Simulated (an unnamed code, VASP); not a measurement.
**CdTe in VASP and in the unnamed code**

```
Cd Te
1.0
     0.00000    3.35103    3.35103
     3.35103    0.00000    3.35103
     3.35103    3.35103    0.00000
Cd Te
1 1
Cartesian
  0.0000 0.0000 0.0000
  1.6755 1.6755 1.6755
```

Alike in both runs: task single point; functional HSE06; k mesh 4 × 4 × 4; occupations gaussian, width 0.02 eV; no spin polarisation.

|  | VASP | unnamed code |
| --- | --- | --- |
| version | VASP 6.6.1 | unnamed code |
| potentials or method | VASP PAW PBE potentials, release 64 (Cd, Te) | scalar-relativistic, plane waves, PAW |
| plane-wave cutoff (eV) | 520 | 420 |
| valence electrons in the cell | 18 | 36 |

VASP gave:

| Quantity | Value |
| --- | --- |
| gap on the k mesh at the Fermi level (eV) | 1.23 |
| least direct gap on the mesh (eV) | 1.23 |
| pressure (GPa) | -2.0 |

Problem. Which values does the unnamed code return?

Solution. gap on the k mesh at the Fermi level (eV): 1.31; least direct gap on the mesh (eV): 1.31; pressure (GPa): -2.0.

VASP's potentials hold 18 valence electrons a cell and the unnamed code's 36, so a difference there can come from the potentials and not from the codes. The unnamed code's warnings: stress exchange threshold loose, stress scf threshold loose.

Spin-orbit coupling is off throughout.

Time and hardware:

- unnamed code: 7.8 s of wall time on 4 threads of an Intel Xeon Platinum 8375C (Ice Lake), started by `dft run input.yaml --threads 4 --pin off --max-ram 10240MiB --backend cpu --events-out ev --progress --plain --runs-dir out`.

Each time is that of a single run on a shared host, so it is rough. A run may also have computed things that aren't shown. The unnamed code was a development build. These times show the scale of the cost.
